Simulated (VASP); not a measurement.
# In2SbAs (R3m) in VASP: single point with r2SCAN

Aim: the single point of In2SbAs with r2SCAN.

Everything below comes from runs of VASP 6.6.1. Logs are shortened: lines on timing, memory, paths and dates and some standing lists are left out, and cuts for length are marked.

### 1 The cell of the first run

The structure is trigonal, space group R3m (No. 160). Conventional cell: a = 4.504 Å, b = 4.504 Å, c = 22.067 Å, α = 90.00°, β = 90.00°, γ = 120.00°. Within 3.6 Å of In (site symmetry 3m) lie 3 As at 2.76 Å and 1 Sb at 2.76 Å. Within 3.6 Å of In (site symmetry 3m) lie 3 Sb at 2.76 Å and 1 As at 2.76 Å. Sb (site symmetry 3m) has 4 In at 2.76 Å within 3.6 Å. As (site symmetry 3m) has 4 In at 2.76 Å within 3.6 Å.

### 2 Single point, r2SCAN

Input file POSCAR:

```
In2SbAs
1.0
    0.0000000000     -3.1850861800     -3.1850861800
   -3.1850861800      0.0000000000     -3.1850861800
    3.1850861800      3.1850861800     -6.3701723700
In Sb As
2 1 1
Direct
    0.6250000000      0.6250000000      0.1250000000
    0.1250000000      0.1250000000      0.6250000000
    0.5000000000      0.5000000000      0.5000000000
    0.0000000000      0.0000000000      0.0000000000
```

Input file INCAR.step1:

```
SYSTEM = In2SbAs
PREC = Accurate
ENCUT = 550
ISMEAR = 0
SIGMA = 0.1
LREAL = .False.
LASPH = .True.
NELM = 120
NBANDS = 26
GGA = PE
ALGO = Normal
EDIFF = 1E-5
LWAVE = .True.
LCHARG = .False.
GGA_COMPAT = .False.
```

Input file INCAR.step2:

```
SYSTEM = In2SbAs
PREC = Accurate
ENCUT = 550
EDIFF = 1E-6
ISMEAR = 0
SIGMA = 0.1
LREAL = .False.
LASPH = .True.
NELM = 120
ALGO = Normal
ISIF = 2
LWAVE = .False.
LCHARG = .True.
METAGGA = R2SCAN
LMIXTAU = .True.
LELF = .True.
LVHAR = .True.
NBANDS = 26
ISTART = 1
GGA_COMPAT = .False.
```

Input file KPOINTS:

```
Automatic mesh
0
Gamma
  6 6 6
  0 0 0
```

Potentials or basis: VASP PAW PBE potentials, release 64 (In_d, Sb, As).

Launch:

```
> cat potpaw_PBE.64/In_d/POTCAR potpaw_PBE.64/Sb/POTCAR potpaw_PBE.64/As/POTCAR > POTCAR
> cp INCAR.step1 INCAR
> mpirun -np 1 vasp_std > vasp.out
> cp INCAR.step2 INCAR
> mpirun -np 1 vasp_std > vasp.out
```

OUTCAR:

```text
SYSTEM = In2SbAs
   PREC = Accurate
   ENCUT = 550
   EDIFF = 1E-6
   ISMEAR = 0
   LREAL = .False.
   LASPH = .True.
   NELM = 120
   ISIF = 2
   METAGGA = R2SCAN
   ISTART = 1

 ion  position               nearest neighbor table
   1  0.625  0.625  0.125-   4 2.76   4 2.76   4 2.76   3 2.76
   2  0.125  0.125  0.625-   3 2.76   3 2.76   3 2.76   4 2.76
   3  0.500  0.500  0.500-   2 2.76   2 2.76   2 2.76   1 2.76
   4  0.000  0.000  0.000-   1 2.76   1 2.76   1 2.76   2 2.76

  LATTYP: Found a trigonal (rhomboedric) cell.
 ALAT       =     7.8018359319
 COS(alpha) =     0.8333333335

  Lattice vectors:

 A1 = (   3.1850861800,   6.3701723600,  -3.1850861900)
 A2 = (   6.3701723600,   3.1850861800,  -3.1850861900)
 A3 = (   3.1850861800,   3.1850861800,  -6.3701723700)

Analysis of symmetry for initial positions (statically):
=====================================================================
 Subroutine PRICEL returns:
 Original cell was already a primitive cell.

 Routine SETGRP: Setting up the symmetry group for a
 trigonal (rhombohedral) supercell.

 Subroutine GETGRP returns: Found  6 space group operations
 (whereof  6 operations were pure point group operations)
 out of a pool of 12 trial point group operations.

The static configuration has the point symmetry C_3v.

Analysis of symmetry for dynamics (positions and initial velocities):
=====================================================================
 Subroutine PRICEL returns:
 Original cell was already a primitive cell.

 Routine SETGRP: Setting up the symmetry group for a
 trigonal (rhombohedral) supercell.

 Subroutine GETGRP returns: Found  6 space group operations
 (whereof  6 operations were pure point group operations)
 out of a pool of 12 trial point group operations.

The dynamic configuration has the point symmetry C_3v.

 Subroutine INISYM returns: Found  6 space group operations
 (whereof  6 operations are pure point group operations),
 and found     1 'primitive' translations

----------------------------------------------------------------------------------------

                                     Primitive cell

  volume of cell :     129.2479

  direct lattice vectors                    reciprocal lattice vectors
     0.000000000 -3.185086180 -3.185086180     0.078490812 -0.235472436 -0.078490812
    -3.185086180  0.000000000 -3.185086180    -0.235472436  0.078490812 -0.078490812
     3.185086180  3.185086180 -6.370172370     0.078490812  0.078490812 -0.078490812

  length of vectors
     4.504392073  4.504392073  7.801835936     0.260324572  0.260324572  0.135950074

  position of ions in fractional coordinates (direct lattice)
     0.625000000  0.625000000  0.125000000
     0.125000000  0.125000000  0.625000000
     0.500000000  0.500000000  0.500000000
     0.000000000  0.000000000  0.000000000

  ion indices of the primitive-cell ions
   primitive index   ion index
                 1           1
                 2           2
                 3           3
                 4           4

----------------------------------------------------------------------------------------

 KPOINTS: Automatic mesh

Automatic generation of k-mesh.
 Grid dimensions read from file:
 generate k-points for:    6    6    6

 Generating k-lattice:

  Cartesian coordinates                     Fractional coordinates (reciprocal lattice)
     0.013081802 -0.039245406 -0.013081802     0.166666667  0.000000000 -0.000000000
    -0.039245406  0.013081802 -0.013081802     0.000000000  0.166666667 -0.000000000
     0.013081802  0.013081802 -0.013081802     0.000000000  0.000000000  0.166666667

  Length of vectors
     0.043387429  0.043387429  0.022658346

  Shift w.r.t. Gamma in fractional coordinates (k-lattice)
     0.000000000  0.000000000  0.000000000

 Subroutine IBZKPT returns following result:
 ===========================================

 Found     32 irreducible k-points:

 Following reciprocal coordinates:
            Coordinates               Weight
  0.000000  0.000000  0.000000      1.000000
  0.166667  0.000000 -0.000000      6.000000
  0.333333  0.000000 -0.000000      6.000000
  0.500000  0.000000  0.000000      3.000000
  0.166667  0.166667 -0.000000      6.000000
  0.333333  0.166667  0.000000     12.000000
[... 16 lines left out ...]
 -0.166667  0.500000  0.166667     12.000000
 -0.333333 -0.333333  0.166667      6.000000
 [... further k-points ...]
   k-points           NKPTS =     32   k-points in BZ     NKDIM =     32   number of bands    NBANDS=     26
   number of dos      NEDOS =    301   number of ions     NIONS =      4
   total plane-waves  NPLWV =  77760
   dimension x,y,z NGX =    36 NGY =   36 NGZ =   60
   dimension x,y,z NGXF=    72 NGYF=   72 NGZF=  120
   ions per type =               2   1   1
   NGX,Y,Z   is equivalent  to a cutoff of  13.29, 13.29, 12.79 a.u.
   NGXF,Y,Z  is equivalent  to a cutoff of  26.57, 26.57, 25.57 a.u.
 SYSTEM =  In2SbAs
   PREC   = accura    normal or accurate (medium, high low for compatibility)
   ISTART =      1    job   : 0-new  1-cont  2-samecut
   ICHARG =      0    charge: 1-file 2-atom 10-const
   ISPIN  =      1    spin polarized calculation?
   LNONCOLLINEAR =      F non collinear calculations
   LSORBIT =      F    spin-orbit coupling
   LASPH  =      T    aspherical Exc in radial PAW
   ENCUT  =  550.0 eV  40.42 Ry    6.36 a.u.   8.61  8.61 14.92*2*pi/ulx,y,z
   NELM   =    120;   NELMIN=  2; NELMDL=  0     # of ELM steps
   EDIFF  = 0.1E-05   stopping-criterion for ELM
   LREAL  =      F    real-space projection
   EDIFFG = 0.1E-04   stopping-criterion for IOM
   NSW    =      0    number of steps for IOM
   IBRION =     -1    ionic relax: 0-MD 1-quasi-New 2-CG
   NFREE  =      0    steps in history (QN), initial steepest desc. (CG)
   ISIF   =      2    stress and relaxation
   ISYM   =      2    0-nonsym 1-usesym 2-fastsym
   POTIM  = 0.5000    time-step for ionic-motion
   TEBEG  =    0.0;   TEEND  =   0.0 temperature during run
   PSTRESS=    0.0 pullay stress
   NELECT =      36.0000    total number of electrons
   NUPDOWN=      -1.0000    fix difference up-down
   EMIN   =  10.00;   EMAX   =-10.00  energy-range for DOS
   EFERMI =   0.00;   METHOD = LEGACY
   ISMEAR =     0;   SIGMA  =   0.10  broadening in eV -4-tet -1-fermi 0-gaus
   EFERMI_NEDOS =   21; number of points for ismear=-14 and -15
   IALGO  =     38    algorithm
   IMIX   =      4    mixing-type and parameters
     AMIX     =   0.40;   BMIX     =  1.00
     AMIX_MAG =   1.60;   BMIX_MAG =  1.00
  volume/ion in A,a.u.               =      32.31       218.05
  Fermi-wavevector in a.u.,A,eV,Ry     =   1.069140  2.020381 15.552273  1.143060
  Thomas-Fermi vector in A             =   2.204810
   LORBIT       =      0    0 simple, 1 ext, 2 COOP (PROOUT), +10 PAW based schemes
   METAGGA = R2SCAN    functional components
   LHFCALC =     F    Hartree Fock is set to
   AEXX    =    0.0000 exact exchange contribution
   IVDW    =     0    specifies the selected vdW correction
   LEPSILON=     F    determine dielectric tensor
   LRPA    =     F    only Hartree local field effects (RPA)
 non-spin polarized calculation
 Gauss-broadening in eV      SIGMA  =   0.10
  energy-cutoff  :      550.00
  volume of cell :      129.25
 maximum number of plane-waves:      3811
 NGX is ok and might be reduce to    36
   NGX = 17   NGY = 17   NGZ = 29

 number of electron      36.0000008 magnetization

 Free energy of the ion-electron system (eV)
  ---------------------------------------------------
  ext. energy  EPLUGINS =         0.00000000
  ---------------------------------------------------
  free energy    TOTEN  =       -86.59621797 eV

  energy without entropy =      -86.59533214  energy(sigma->0) =      -86.59577505

 E-fermi :   4.1989     XC(G=0):  -9.2164

 val. band max:        4.1656098903   @ k =   0.0000   0.0000   0.0000
 cond. band min:       4.7904588673   @ k =   0.0000   0.0000   0.1667
 fundamental gap:      0.6248489770
 Fermi energy:         4.1988579005

 k-point     1 :       0.0000    0.0000    0.0000
  band No.  band energies     occupation
      1     -10.8501      2.00000
      2     -10.8342      2.00000
      3     -10.8342      2.00000
      4     -10.7589      2.00000
      5     -10.7182      2.00000
      6     -10.7182      2.00000
[... 18 lines left out ...]
     25       8.6854      0.00000
     26      10.8666      0.00000

 k-point     2 :       0.1667    0.0000   -0.0000
  band No.  band energies     occupation
      1     -10.8732      2.00000
      2     -10.8251      2.00000
      3     -10.8207      2.00000
      4     -10.7536      2.00000
      5     -10.7220      2.00000
      6     -10.7170      2.00000
[... 18 lines left out ...]
     25       9.3796      0.00000
     26      11.1226      0.00000

 k-point     3 :       0.3333    0.0000   -0.0000
  band No.  band energies     occupation
      1     -10.9027      2.00000
      2     -10.8162      2.00000
      3     -10.8075      2.00000
      4     -10.7428      2.00000
      5     -10.7288      2.00000
      6     -10.7146      2.00000
[... 18 lines left out ...]
     25      10.6756      0.00000
     26      10.8862      0.00000

 k-point     4 :       0.5000    0.0000    0.0000
  band No.  band energies     occupation
      1     -10.9156      2.00000
      2     -10.8189      2.00000
      3     -10.7991      2.00000
      4     -10.7376      2.00000
      5     -10.7310      2.00000
      6     -10.7131      2.00000
[... 18 lines left out ...]
     25      10.2003      0.00000
     26      10.8027      0.00000
[... 496 lines left out ...]
      1     -10.9154      2.00000
      2     -10.8233      2.00000
      3     -10.8003      2.00000
      4     -10.7427      2.00000
      5     -10.7204      2.00000
      6     -10.7149      2.00000
[... 18 lines left out ...]
     25      10.9826      0.00000
     26      11.4937      0.00000

 k-point    23 :      -0.1667    0.5000    0.1667
  band No.  band energies     occupation
      1     -10.9138      2.00000
      2     -10.8228      2.00000
      3     -10.8002      2.00000
      4     -10.7403      2.00000
      5     -10.7219      2.00000
      6     -10.7165      2.00000
[... 18 lines left out ...]
     25      10.7345      0.00000
     26      11.4641      0.00000

 k-point    24 :      -0.3333   -0.3333    0.1667
  band No.  band energies     occupation
      1     -10.9059      2.00000
      2     -10.8177      2.00000
      3     -10.8083      2.00000
      4     -10.7502      2.00000
      5     -10.7167      2.00000
      6     -10.7164      2.00000
[... 18 lines left out ...]
     25      11.2817      0.00000
     26      11.7022      0.00000

 [... further k-points ...]

------------------------ aborting loop because EDIFF is reached ----------------------------------------

  FORCE on cell =-STRESS in cart. coord.  units (eV):
  Direction    XX          YY          ZZ          XY          YZ          ZX
  --------------------------------------------------------------------------------------
  -------------------------------------------------------------------------------------
  Total       -0.2624368     -0.2624368     -0.2624368     -0.0527148      0.0527148      0.0527148
  in kB       -3.2532074     -3.2532074     -3.2532074     -0.6534608      0.6534608      0.6534608
  external PRESSURE =      -3.2532074 kB  Pullay stress =       0.0000000 kB

 VOLUME and BASIS-vectors are now :
 -----------------------------------------------------------------------------
  energy-cutoff  :      550.00
  volume of cell :      129.25
      direct lattice vectors                 reciprocal lattice vectors
     0.000000000 -3.185086180 -3.185086180     0.078490812 -0.235472436 -0.078490812
    -3.185086180  0.000000000 -3.185086180    -0.235472436  0.078490812 -0.078490812
     3.185086180  3.185086180 -6.370172370     0.078490812  0.078490812 -0.078490812

 POSITION                                       TOTAL-FORCE (eV/Angst)
 -----------------------------------------------------------------------------------
     -1.59254     -1.59254     -4.77763        -0.556524     -0.556524      0.556524
      1.59254      1.59254     -4.77763         0.538035      0.538035     -0.538035
      0.00000      0.00000     -6.37017         0.066392      0.066392     -0.066392
      0.00000      0.00000      0.00000        -0.047903     -0.047903      0.047903
 -----------------------------------------------------------------------------------
    total drift:                               -0.001273     -0.001273      0.001266

  FREE ENERGIE OF THE ION-ELECTRON SYSTEM (eV)
  ---------------------------------------------------
  free  energy   TOTEN  =       -86.5962179717 eV

  energy  without entropy=      -86.5953321360  energy(sigma->0) =      -86.59577505
```

Run time: 4.5 min. Hardware: 1 thread of Intel Xeon 8481C, shared host; peak memory 0.37 GiB.

Results:

```yaml
Free_energy: -86.5962 eV
Pressure: -0.3 GPa
Largest_force: 0.964 eV/Å
Band_gap_on_the_k_mesh: zero (filled and empty bands touch)
```

Forces on the atoms (eV/Å):
```
In  -0.557 -0.557  0.557
In   0.538  0.538 -0.538
Sb   0.066  0.066 -0.066
As  -0.048 -0.048  0.048
```

Levels at points of the mesh, in eV from the Fermi level:
```csv
k point,band 16,band 17,band 18,band 19,band 20,band 21
"(0.00, 0.00, 0.00)",-0.27,-0.06,-0.03,-0.03,1.12,3.61
"(0.50, 0.00, 0.00)",-2.60,-1.77,-1.68,2.14,2.26,3.85
"(0.50, 0.50, 0.00)",-2.25,-1.01,-1.01,0.82,1.76,1.87
"(0.00, 0.00, 0.50)",-0.70,-0.50,-0.50,0.96,1.48,4.15
```

Caveat: semilocal functionals underestimate gaps, and a narrow one can read as zero; the PAW data sets were made with another functional, which shifts forces and pressure a little; spin-orbit coupling is left out, which moves the levels of the heavy elements.

The gap in the log of VASP goes by the Fermi energy; the results here count the filled bands.